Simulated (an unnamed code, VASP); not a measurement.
## Two plane-wave programs on P5C

INCAR

```
SYSTEM = P5C
PREC = Accurate ; ENCUT = 600
EDIFF = 1E-6 ; ISMEAR = 0
SIGMA = 0.1 ; LREAL = .False.
LASPH = .True. ; NELM = 150
ALGO = Normal ; ISIF = 3
LWAVE = .False. ; LCHARG = .False.
ISPIN = 2 ; MAGMOM = 0 0 0 0 0 1
LORBIT = 11 ; GGA = PE
IBRION = 2 ; NSW = 90
EDIFFG = -0.04
```

File KPOINTS:

```
Automatic mesh
0
Gamma
  6 6 4
  0 0 0
```

Contents of POSCAR:

```
P5C
1.0
    4.6350631300      0.0000000000      0.0000000000
   -2.3175315700      4.0140824200      0.0000000000
    0.0000000000      0.0000000000      6.2918700300
P C
5 1
Direct
    0.6666666700      0.3333333300      0.7959949400
    0.0000000000      0.0000000000      0.0000000000
    0.6666666700      0.3333333300      0.2040050600
    0.3333333300      0.6666666700      0.2040050600
    0.3333333300      0.6666666700      0.7959949400
    0.0000000000      0.0000000000      0.5000000000
```

Input for the unnamed code:

```yaml
crystal:
  lattice:
    - [4.63506313, 0.0, 0.0]
    - [-2.31753157, 4.01408242, 0.0]
    - [0.0, 0.0, 6.29187003]
  atoms:
    - { symbol: P, position: [0.66666667, 0.33333333, 0.79599494] }
    - { symbol: P, position: [0.0, 0.0, 0.0] }
    - { symbol: P, position: [0.66666667, 0.33333333, 0.20400506] }
    - { symbol: P, position: [0.33333333, 0.66666667, 0.20400506] }
    - { symbol: P, position: [0.33333333, 0.66666667, 0.79599494] }
    - { symbol: C, position: [0.0, 0.0, 0.5], spin: 1.0 }
basis:
  ecutwfc: 420
kpoints:
  mp_grid: { grid: [6, 6, 4] }
hamiltonian:
  xc: pbe
scf:
  occupations: { method: gaussian, width: 0.1 }
  lower_state_search: "off"
output:
  forces: true
  stress: true
  eigenvalues: true
  populations: true
magnetization:
  spin_polarized: true
relax:
  adjacent_minimum: "off"
  f_tol: 0.04
  max_steps: 70
  cell: { stress_tol: 0.4 }
```

Change from the starting cell: species swapped into the BaSn5 type (P6/mmm, No. 191).

Alike in both runs: task relaxation of cell and atoms; functional PBE; k mesh 6 × 6 × 4; occupations gaussian, width 0.1 eV; collinear spin.

|  | VASP | unnamed code |
| --- | --- | --- |
| version | VASP 6.6.1 | unnamed code |
| potentials or method | VASP PAW PBE potentials, release 64 (P, C), cutoff 600 eV | scalar-relativistic, plane waves, PAW |
| valence electrons in the cell | 29 | 29 |

|  | VASP | unnamed code | unnamed code less VASP |
| --- | --- | --- | --- |
| gap on the k mesh at the Fermi level, each at its own relaxed structure (eV) | none | none | - |
| net moment per atom (μB) | 0.00 | 0.00 | 0.000 |
| relaxed volume (Å³/atom) | 12.89 | 12.95 | +0.057 |
| relaxed length of the cell vector where the two differ most in proportion (Å) | 4.345 | 4.354 | +0.0096 |

A gap of «none» marks a metal or a gap that the smearing closes. The unnamed code's warnings: seeded moment not kept.

Noted on VASP's run: the volume moved by over 15 %.

Cost of the runs:

|  | unnamed code | VASP |
| --- | --- | --- |
| wall time | 122 s | not given |
| run on | 1 thread | 1 core |
| processor | Arm Neoverse V1 | Intel Xeon Platinum 8559C (Emerald Rapids) |
| launch command | `dft run input.yaml --threads 1 --pin off --max-ram 2560MiB --backend cpu --events-out ev --progress --plain --runs-dir out` | `mpirun -np 1 vasp_std > vasp.out` |

Each run was timed once on a host shared with other jobs, which can slow it. The unnamed code's time covers its whole relaxation, of 12 steps. The unnamed code was a development build. These times show the scale of the cost.
